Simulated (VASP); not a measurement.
# Ta (P6_3/mmc) in VASP: relaxation of cell and atoms with LDA

Aim: the relaxation of cell and atoms of Ta with LDA.

Everything below comes from runs of VASP 6.6.1. Logs are shortened: lines on timing, memory, paths and dates and some standing lists are left out, and cuts for length are marked.

**1. The cell of the first run**

The structure is hexagonal, space group P6_3/mmc (No. 194). Conventional cell: a = 2.900 Å, b = 2.900 Å, c = 5.166 Å, α = 90.00°, β = 90.00°, γ = 120.00°. Within 3.8 Å of Ta (site symmetry -6m2) lie 12 Ta at 2.90 to 3.08 Å.

This isn't the form of Ta at room conditions, which is bcc.

**2. Relaxation of cell and atoms, LDA**

The input, INCAR:

```
ALGO     = Normal         # electronic algorithm
EDIFF    = 1E-7           # SCF threshold, eV
EDIFFG   = -0.05          # ionic threshold
ENCUT    = 500            # plane-wave cutoff, eV
GGA_COMPAT= False        
IBRION   = 2              # ionic algorithm
ISIF     = 3              # what is computed and relaxed
ISMEAR   = 0              # smearing method
LASPH    = True           # aspherical terms in the spheres
LCHARG   = False          # write CHGCAR
LREAL    = False          # projectors in reciprocal space
LWAVE    = False          # write WAVECAR
NELM     = 120            # most SCF steps
NELMIN   = 4            
NSW      = 100            # ionic steps
PREC     = Accurate       # precision mode
SIGMA    = 0.1            # smearing width, eV
```

The input, KPOINTS:

```
k-points
0
Gamma
  6 6 4
```

The input, POSCAR:

```
Ta
1.0
    2.9003720726      0.0000000000      0.0000000000
   -1.4501860363      2.5117958953      0.0000000000
    0.0000000000      0.0000000000      5.1662740000
Ta
2
Direct
    0.6666666700      0.3333333300      0.7500000000
    0.3333333300      0.6666666700      0.2500000000
```

Potentials or basis: VASP PAW LDA potentials, release 64 (Ta_sv_GW).

The run is started by

```sh
cat potpaw_LDA.64/Ta_sv_GW/POTCAR > POTCAR
mpirun -np 1 vasp_std > vasp.out
```

OUTCAR:

```text
EDIFF = 1E-7
   EDIFFG = -0.05
   ENCUT = 500
   IBRION = 2
   ISIF = 3
   ISMEAR = 0
   LASPH = True
   LREAL = False
   NELM = 120
   NELMIN = 4
   NSW = 100
   PREC = Accurate

 ion  position               nearest neighbor table
   1  0.667  0.333  0.750-   2 3.08   2 3.08   2 3.08   2 3.08   2 3.08   2 3.08
   2  0.333  0.667  0.250-   1 3.08   1 3.08   1 3.08   1 3.08   1 3.08   1 3.08

  LATTYP: Found a hexagonal cell.
 ALAT       =     2.9003720726
 C/A-ratio  =     1.7812452577

  Lattice vectors:

 A1 = (   2.9003720726,   0.0000000000,   0.0000000000)
 A2 = (  -1.4501860363,   2.5117958953,   0.0000000000)
 A3 = (   0.0000000000,   0.0000000000,   5.1662740000)

Analysis of symmetry for initial positions (statically):
=====================================================================
 Subroutine PRICEL returns:
 Original cell was already a primitive cell.

 Routine SETGRP: Setting up the symmetry group for a
 hexagonal supercell.

 Subroutine GETGRP returns: Found 24 space group operations
 (whereof 12 operations were pure point group operations)
 out of a pool of 24 trial point group operations.

The static configuration has the point symmetry D_3d.
 The point group associated with its full space group is D_6h.

Analysis of symmetry for dynamics (positions and initial velocities):
=====================================================================
 Subroutine PRICEL returns:
 Original cell was already a primitive cell.

 Routine SETGRP: Setting up the symmetry group for a
 hexagonal supercell.

 Subroutine GETGRP returns: Found 24 space group operations
 (whereof 12 operations were pure point group operations)
 out of a pool of 24 trial point group operations.

The dynamic configuration has the point symmetry D_3d.
 The point group associated with its full space group is D_6h.

 Subroutine INISYM returns: Found 24 space group operations
 (whereof 12 operations are pure point group operations),
 and found     1 'primitive' translations

----------------------------------------------------------------------------------------

                                     Primitive cell

  volume of cell :      37.6370

  direct lattice vectors                    reciprocal lattice vectors
     2.900372073  0.000000000  0.000000000     0.344783350  0.199060760  0.000000000
    -1.450186036  2.511795895  0.000000000     0.000000000  0.398121520  0.000000000
     0.000000000  0.000000000  5.166274000     0.000000000  0.000000000  0.193563098

  length of vectors
     2.900372073  2.900372073  5.166274000     0.398121520  0.398121520  0.193563098

  position of ions in fractional coordinates (direct lattice)
     0.666666670  0.333333330  0.750000000
     0.333333330  0.666666670  0.250000000

  ion indices of the primitive-cell ions
   primitive index   ion index
                 1           1
                 2           2

----------------------------------------------------------------------------------------

 KPOINTS: k-points

Automatic generation of k-mesh.
 Grid dimensions read from file:
 generate k-points for:    6    6    4

 Generating k-lattice:

  Cartesian coordinates                     Fractional coordinates (reciprocal lattice)
     0.057463892  0.033176793  0.000000000     0.166666667  0.000000000  0.000000000
     0.000000000  0.066353587  0.000000000     0.000000000  0.166666667  0.000000000
     0.000000000  0.000000000  0.048390774     0.000000000  0.000000000  0.250000000

  Length of vectors
     0.066353587  0.066353587  0.048390774

  Shift w.r.t. Gamma in fractional coordinates (k-lattice)
     0.000000000  0.000000000  0.000000000

 Subroutine IBZKPT returns following result:
 ===========================================

 Found     21 irreducible k-points:

 Following reciprocal coordinates:
            Coordinates               Weight
  0.000000  0.000000  0.000000      1.000000
  0.166667  0.000000  0.000000      6.000000
  0.333333  0.000000  0.000000      6.000000
  0.500000  0.000000  0.000000      3.000000
  0.166667  0.166667  0.000000      6.000000
  0.333333  0.166667  0.000000     12.000000
[... 13 lines left out ...]
  0.333333  0.166667  0.500000     12.000000
  0.333333  0.333333  0.500000      2.000000
   k-points           NKPTS =     21   k-points in BZ     NKDIM =     21   number of bands    NBANDS=     17
   number of dos      NEDOS =    301   number of ions     NIONS =      2
   total plane-waves  NPLWV =  23040
   dimension x,y,z NGX =    24 NGY =   24 NGZ =   40
   dimension x,y,z NGXF=    48 NGYF=   48 NGZF=   80
   ions per type =               2
   NGX,Y,Z   is equivalent  to a cutoff of  13.76, 13.76, 12.87 a.u.
   NGXF,Y,Z  is equivalent  to a cutoff of  27.51, 27.51, 25.74 a.u.
 SYSTEM =  unknown system
   PREC   = accura    normal or accurate (medium, high low for compatibility)
   ISTART =      0    job   : 0-new  1-cont  2-samecut
   ICHARG =      2    charge: 1-file 2-atom 10-const
   ISPIN  =      1    spin polarized calculation?
   LNONCOLLINEAR =      F non collinear calculations
   LSORBIT =      F    spin-orbit coupling
   LASPH  =      T    aspherical Exc in radial PAW
   ENCUT  =  500.0 eV  36.75 Ry    6.06 a.u.   5.29  5.29  9.42*2*pi/ulx,y,z
   NELM   =    120;   NELMIN=  4; NELMDL= -5     # of ELM steps
   EDIFF  = 0.1E-06   stopping-criterion for ELM
   LREAL  =      F    real-space projection
   EDIFFG = -.5E-01   stopping-criterion for IOM
   NSW    =    100    number of steps for IOM
   IBRION =      2    ionic relax: 0-MD 1-quasi-New 2-CG
   NFREE  =      1    steps in history (QN), initial steepest desc. (CG)
   ISIF   =      3    stress and relaxation
   ISYM   =      2    0-nonsym 1-usesym 2-fastsym
   POTIM  = 0.5000    time-step for ionic-motion
   TEBEG  =    0.0;   TEEND  =   0.0 temperature during run
   PSTRESS=    0.0 pullay stress
   NELECT =      26.0000    total number of electrons
   NUPDOWN=      -1.0000    fix difference up-down
   EMIN   =  10.00;   EMAX   =-10.00  energy-range for DOS
   EFERMI =   0.00;   METHOD = LEGACY
   ISMEAR =     0;   SIGMA  =   0.10  broadening in eV -4-tet -1-fermi 0-gaus
   EFERMI_NEDOS =   21; number of points for ismear=-14 and -15
   IALGO  =     38    algorithm
   IMIX   =      4    mixing-type and parameters
     AMIX     =   0.40;   BMIX     =  1.00
     AMIX_MAG =   1.60;   BMIX_MAG =  1.00
  volume/ion in A,a.u.               =      18.82       126.99
  Fermi-wavevector in a.u.,A,eV,Ry     =   1.447196  2.734804 28.495731  2.094377
  Thomas-Fermi vector in A             =   2.565179
   LORBIT       =      0    0 simple, 1 ext, 2 COOP (PROOUT), +10 PAW based schemes
   GGA     = CA    functional components
   LHFCALC =     F    Hartree Fock is set to
   AEXX    =    0.0000 exact exchange contribution
   IVDW    =     0    specifies the selected vdW correction
   LEPSILON=     F    determine dielectric tensor
   LRPA    =     F    only Hartree local field effects (RPA)
 conjugate gradient relaxation of ions
 non-spin polarized calculation
 Gauss-broadening in eV      SIGMA  =   0.10
  energy-cutoff  :      500.00
  volume of cell :       37.64
 maximum number of plane-waves:       972
 NGX is ok and might be reduce to    24

--------------------------------------- Ionic step        1  -------------------------------------------

 number of electron      26.0000002 magnetization

 Free energy of the ion-electron system (eV)
  ---------------------------------------------------
  ext. energy  EPLUGINS =         0.00000000
  ---------------------------------------------------
  free energy    TOTEN  =       -29.90019300 eV

  energy without entropy =      -29.88209252  energy(sigma->0) =      -29.89114276

------------------------ aborting loop because EDIFF is reached ----------------------------------------

  FORCE on cell =-STRESS in cart. coord.  units (eV):
  Direction    XX          YY          ZZ          XY          YZ          ZX
  --------------------------------------------------------------------------------------
  -------------------------------------------------------------------------------------
  Total       -3.2435574     -3.2435574     -2.7711569      0.0000000     -0.0000000     -0.0000000
  in kB     -138.0755176   -138.0755176   -117.9658233      0.0000000     -0.0000000     -0.0000000
  external PRESSURE =    -131.3722862 kB  Pullay stress =       0.0000000 kB

 VOLUME and BASIS-vectors are now :
 -----------------------------------------------------------------------------
  energy-cutoff  :      500.00
  volume of cell :       37.64
      direct lattice vectors                 reciprocal lattice vectors
     2.900372073  0.000000000  0.000000000     0.344783350  0.199060760  0.000000000
    -1.450186036  2.511795895  0.000000000     0.000000000  0.398121520  0.000000000
     0.000000000  0.000000000  5.166274000     0.000000000  0.000000000  0.193563098
[... 181 lines left out ...]
 POSITION                                       TOTAL-FORCE (eV/Angst)
 -----------------------------------------------------------------------------------
      1.41006      0.81410      3.81316        -0.000000      0.000000      0.000000
     -0.00000      1.62819      1.27105         0.000000     -0.000000      0.000000
 -----------------------------------------------------------------------------------
    total drift:                               -0.000015      0.000009     -0.000000

  FREE ENERGIE OF THE ION-ELECTRON SYSTEM (eV)
  ---------------------------------------------------
  free  energy   TOTEN  =       -30.0139278702 eV

  energy  without entropy=      -29.9973222988  energy(sigma->0) =      -30.00562508

--------------------------------------- Ionic step        7  -------------------------------------------

 number of electron      25.9999995 magnetization

 Free energy of the ion-electron system (eV)
  ---------------------------------------------------
  ext. energy  EPLUGINS =         0.00000000
  ---------------------------------------------------
  free energy    TOTEN  =       -30.01398986 eV

  energy without entropy =      -29.99734853  energy(sigma->0) =      -30.00566919

 E-fermi :  11.0524     XC(G=0): -13.4056

 val. band max:       11.0363929346   @ k =   0.3333   0.1667   0.5000
 cond. band min:      11.0580443666   @ k =   0.3333   0.0000   0.0000
 fundamental gap:      0.0216514319
 Fermi energy:        11.0524155418

 k-point     1 :       0.0000    0.0000    0.0000
  band No.  band energies     occupation
      1     -56.0856      2.00000
      2     -56.0067      2.00000
      3     -23.3731      2.00000
      4     -22.3565      2.00000
      5     -22.1487      2.00000
      6     -22.1487      2.00000
[... 9 lines left out ...]
     16      12.1712      0.00000
     17      14.2540      0.00000
[... 420 lines left out ...]
 POSITION                                       TOTAL-FORCE (eV/Angst)
 -----------------------------------------------------------------------------------
      1.40908      0.81354      3.81845        -0.000000      0.000000      0.000000
     -0.00000      1.62707      1.27282         0.000000     -0.000000      0.000000
 -----------------------------------------------------------------------------------
    total drift:                               -0.000015      0.000009     -0.000000

  FREE ENERGIE OF THE ION-ELECTRON SYSTEM (eV)
  ---------------------------------------------------
  free  energy   TOTEN  =       -30.0139898571 eV

  energy  without entropy=      -29.9973485271  energy(sigma->0) =      -30.00566919

 reached required accuracy - stopping structural energy minimisation
```

Run time: 69 s. Hardware: 1 thread of AMD EPYC 7R13 (Zen 3), shared host; peak memory 0.13 GiB.

What came out:

```
Free energy                           : -30.0140 eV
Relaxed volume                        : 17.51 Å³/atom
Relaxed cell                          : a = 2.818 Å, b = 2.818 Å, c = 5.091 Å, α = 90.00°, β = 90.00°, γ = 120.00°
Space group after relaxing (to 0.1 Å) : P6_3/mmc (No. 194)
Energy gained by relaxing             : 56.9 meV/atom
Ionic steps                           : 7
Pressure after relaxing               : 0.2 GPa
Band gap on the k mesh                : zero (bands 13 and 14 overlap by 2.74 eV)
```

Step by step:
```
step  energy change (eV)  largest force (eV/Å)  pressure (GPa)  volume (Å³)
   1              0.0000                0.0000          -13.14        37.64
   2              0.5382                0.0000           45.44        29.84
   3             -0.1121                0.0000           -0.78        35.19
   4             -0.1124                0.0000           -0.22        35.07
   5             -0.1124                0.0000            0.30        35.02
   6             -0.1137                0.0000            0.23        35.02
   7             -0.1138                0.0000            0.22        35.02
```

Final structure:
```
Ta
1.0
     2.81817    0.00000    0.00000
    -1.40908    2.44061    0.00000
     0.00000    0.00000    5.09126
Ta
2
Direct
  0.66667 0.33333 0.75000
  0.33333 0.66667 0.25000
```

Caveat: the k points lie up to 0.43 Å⁻¹ apart in the final cell, too coarse for converged energies and pressures of a metal; spin-orbit coupling is left out, which moves the levels of the heavy elements.

The gap in the log of VASP goes by the Fermi energy; the results here count the filled bands.